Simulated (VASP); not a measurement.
# CrCuO2 (R-3m) in VASP: a series of runs, part 2 of 2

VASP 6.6.1. The steps go on from the part before.

### 3 Single point, PBEsol, collinear spin, ferromagnetic start (7.64 Å³/atom)

INCAR

```
  ALGO = Normal
  EDIFF = 1E-6
  ENCUT = 600
  GGA = PS
  GGA_COMPAT = F
  ISIF = 2
  ISMEAR = -1
  ISPIN = 2
  LASPH = T
  LCHARG = F
  LMAXMIX = 4
  LORBIT = 11
  LREAL = F
  LWAVE = F
  MAGMOM = 3 0 0 0
  NBANDS = 30
  NELM = 200
  PREC = Accurate
  SIGMA = 0.08
```

KPOINTS

```
k-points
0
Gamma
  11 11 11
```

POSCAR

```
CrCuO2
1.0
    1.3200468794      0.7621294212      5.0610528099
   -1.3200468794      0.7621294212      5.0610528099
    0.0000000000     -1.5242588423      5.0610528099
Cr Cu O
1 1 2
Direct
    0.5000000000      0.5000000000      0.5000000000
    0.0000000000      0.0000000000      0.0000000000
    0.1079200000      0.1079200000      0.1079200000
    0.8920800000      0.8920800000      0.8920800000
```

Potentials or basis: VASP PAW PBE potentials, release 64 (Cr_pv, Cu, O).

Run with:

```
> cat potpaw_PBE.64/Cr_pv/POTCAR potpaw_PBE.64/Cu/POTCAR potpaw_PBE.64/O/POTCAR > POTCAR
> mpirun -np 1 vasp_std > vasp.out
```

Run time: 34 min. Hardware: 1 thread of Oxide Virtual Turin-like, shared host; peak memory 0.47 GiB.

The run converged. Its results:

| Quantity | Value |
| --- | --- |
| Free energy | -26.6600 eV |
| Pressure | 138.2 GPa |
| Largest force | 1.567 eV/Å |
| Net moment | 2.79 μB per cell |
| Site moments | Cr +2.48; Cu +0.09; O +0.06 μB |
| Valence electrons inside the program's atomic spheres | Cr 11.96; Cu 10.57; O 5.29 |

Forces in eV/Å, atoms in the order of the input:
```
Cr   0.000  0.000  0.000
Cu   0.000  0.000  0.000
O    0.000  0.000 -1.567
O    0.000  0.000  1.567
```

Stress tensor (GPa, compression positive):
```
118.16   0.00   0.00
  0.00 118.16   0.00
  0.00   0.00 178.16
```

Levels at points of the mesh, in eV from the Fermi level:
Spin up:
```
           k point  band 15  band 16  band 17  band 18  band 19  band 20  band 21  band 22  band 23  band 24
(0.00, 0.00, 0.00)    -3.77    -3.77    -1.88    -1.88    -1.16     3.37     4.10     4.10     5.20     7.01
```
Spin down:
```tsv
k point	band 14	band 15	band 16	band 17	band 18	band 19
(0.00, 0.00, 0.00)	-4.14	-3.56	-3.56	0.59	0.59	0.83
```

Caveat: the stress differs along the axes, from 118 to 178 GPa; an empty level that is flat over the whole mesh can mark a ghost state of the potentials, or a narrow d or f band; the PAW data sets were made with another functional, which shifts forces and pressure a little; semilocal functionals often make such compounds metallic where correlation or magnetic order opens a gap, which also shifts bond lengths. With open d or f shells a metallic result of PBEsol can be an artefact of self-interaction; +U or a hybrid may open a gap.

### 4 Single point, PBEsol, collinear spin, ferromagnetic start (12.22 Å³/atom)

This run uses another cell than the first one, of 12.22 Å³/atom.

INCAR

```
ALGO = Normal
EDIFF = 1E-6
ENCUT = 600
GGA = PS
GGA_COMPAT = False
ISIF = 2
ISMEAR = -1
ISPIN = 2
LASPH = True
LCHARG = False
LMAXMIX = 4
LORBIT = 11
LREAL = False
LWAVE = False
MAGMOM = 3 0 0 0
NBANDS = 30
NELM = 200
PREC = Accurate
SIGMA = 0.08
```

KPOINTS is that of step 3.

POSCAR

```
CrCuO2
1.0
    1.5439361962      0.8913919785      5.9194432761
   -1.5439361962      0.8913919785      5.9194432761
    0.0000000000     -1.7827839570      5.9194432761
Cr Cu O
1 1 2
Direct
    0.5000000000      0.5000000000      0.5000000000
    0.0000000000      0.0000000000      0.0000000000
    0.1079200000      0.1079200000      0.1079200000
    0.8920800000      0.8920800000      0.8920800000
```

Potentials or basis: VASP PAW PBE potentials, release 64 (Cr_pv, Cu, O).

Run with:

```
> cat potpaw_PBE.64/Cr_pv/POTCAR potpaw_PBE.64/Cu/POTCAR potpaw_PBE.64/O/POTCAR > POTCAR
> mpirun -np 1 vasp_std > vasp.out
```

OUTCAR:

```text
EDIFF = 1E-6
   ENCUT = 600
   GGA = PS
   ISIF = 2
   ISMEAR = -1
   ISPIN = 2
   LASPH = True
   LORBIT = 11
   LREAL = False
   NELM = 200
   PREC = Accurate

 ion  position               nearest neighbor table
   1  0.500  0.500  0.500-   3 2.07   3 2.07   4 2.07   4 2.07   3 2.07   4 2.07
   2  0.000  0.000  0.000-   3 1.92   4 1.92
   3  0.108  0.108  0.108-   2 1.92   1 2.07   1 2.07   1 2.07
   4  0.892  0.892  0.892-   2 1.92   1 2.07   1 2.07   1 2.07

  LATTYP: Found a trigonal (rhomboedric) cell.
 ALAT       =     6.1820811493
[... 1767 lines left out ...]
      direct lattice vectors                 reciprocal lattice vectors
     1.543936196  0.891391978  5.919443276     0.323847579  0.186973487  0.056311602
    -1.543936196  0.891391978  5.919443276    -0.323847579  0.186973487  0.056311602
     0.000000000 -1.782783957  5.919443276     0.000000000 -0.373946974  0.056311602

 POSITION                                       TOTAL-FORCE (eV/Angst)
 -----------------------------------------------------------------------------------
      0.00000      0.00000      8.87916         0.000000      0.000000      0.000000
      0.00000      0.00000      0.00000         0.000000      0.000000      0.000000
      0.00000      0.00000      1.91648         0.000000     -0.000000      0.362637
      0.00000      0.00000     15.84185         0.000000      0.000000     -0.362637
 -----------------------------------------------------------------------------------
    total drift:                               -0.000000      0.000000      0.000000

  FREE ENERGIE OF THE ION-ELECTRON SYSTEM (eV)
  ---------------------------------------------------
  free  energy   TOTEN  =       -30.2706223437 eV

  energy  without entropy=      -30.2702973084  energy(sigma->0) =      -30.27045983

 total charge

# of ion       s       p       d       tot
------------------------------------------
    1        0.262   6.280   3.990  10.532
    2        0.390   0.256   9.208   9.854
    3        1.542   3.418   0.000   4.961
    4        1.542   3.418   0.000   4.961
--------------------------------------------------
tot          3.737  13.372  13.198  30.307

 magnetization (x)

# of ion       s       p       d       tot
------------------------------------------
    1        0.026   0.025   2.838   2.888
    2        0.016   0.006  -0.009   0.014
    3       -0.002  -0.031   0.000  -0.033
    4       -0.002  -0.031   0.000  -0.033
--------------------------------------------------
tot          0.039  -0.031   2.829   2.837
```

Wall time 38 min (1 thread of Oxide Virtual Turin-like, shared host); peak memory 0.69 GiB.

Results:

```
Free energy                                           : -30.2706 eV
Pressure                                              : -18.7 GPa
Largest force                                         : 0.363 eV/Å
Band gap on the k mesh                                : 0.88 eV (least direct gap 1.03 eV)
Net moment                                            : 3.00 μB per cell
Site moments                                          : Cr +2.89; Cu +0.01; O -0.03 μB
Valence electrons inside the program's atomic spheres : Cr 10.53; Cu 9.85; O 4.96
```

Forces on the atoms (eV/Å):
```
Cr   0.000  0.000  0.000
Cu   0.000  0.000  0.000
O    0.000  0.000  0.363
O    0.000  0.000 -0.363
```

Caveat: the stress differs along the axes, from -24 to -16 GPa; an empty level that is flat over the whole mesh can mark a ghost state of the potentials, or a narrow d or f band; the PAW data sets were made with another functional, which shifts forces and pressure a little. A k mesh can miss the band edges.
